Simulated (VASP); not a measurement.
A run of VASP 6.6.1 is set up as follows.

INCAR

```
SYSTEM = Ge
ALGO = Fast
EDIFF = 1E-6
EDIFFG = -0.04
ENCUT = 600
GGA = PE
IBRION = 2
ISIF = 3
ISMEAR = 0
LASPH = .TRUE.
LCHARG = .FALSE.
LREAL = .FALSE.
LWAVE = .FALSE.
NELM = 60
NSW = 90
PREC = Accurate
SIGMA = 0.1
```

File KPOINTS:

```
k-points
0
G
  4 4 4
  0 0 0
```

Contents of POSCAR:

```
Ge
1.0
    5.7002725889      0.0000000000      0.0000000000
    0.0000000000      5.7002725889      0.0000000000
    0.0000000000      0.0000000000      5.7002725889
Ge
8
Direct
    0.5000000000      0.5000000000      0.5000000000
    0.0000000000      0.0000000000      0.0000000000
    0.2500000000      0.0000000000      0.5000000000
    0.5000000000      0.2500000000      0.0000000000
    0.5000000000      0.7500000000      0.0000000000
    0.7500000000      0.0000000000      0.5000000000
    0.0000000000      0.5000000000      0.7500000000
    0.0000000000      0.5000000000      0.2500000000
```

Potentials or basis: VASP PAW PBE potentials, release 64 (Ge_d).

Run with:

```sh
$ cat potpaw_PBE.64/Ge_d/POTCAR > POTCAR
$ mpirun -np 1 vasp_std > vasp.out
```

What does it give for the relaxed volume?

20.13 Å³/atom.

What does it give for the band gap on the k mesh?

Zero (bands 56 and 57 overlap by 1.62 eV).

Estimate the space group after relaxing (to 0.1 Å).

Pm-3n (No. 223).

What does it give for the relaxed cell?

a = 5.440 Å, b = 5.440 Å, c = 5.440 Å, α = 90.00°, β = 90.00°, γ = 90.00°.

Step by step:
| step | energy change (eV) | largest force (eV/Å) | pressure (GPa) | volume (Å³) |
| --- | --- | --- | --- | --- |
| 1 | 0.0000 | 0.0000 | -6.54 | 185.22 |
| 2 | -0.5364 | 0.0000 | -0.30 | 161.03 |

The PBE cell relaxation behind this (8 atoms in its input) took 8.7 min on one MPI rank of virtual AMD Turin. The host was shared with other jobs.
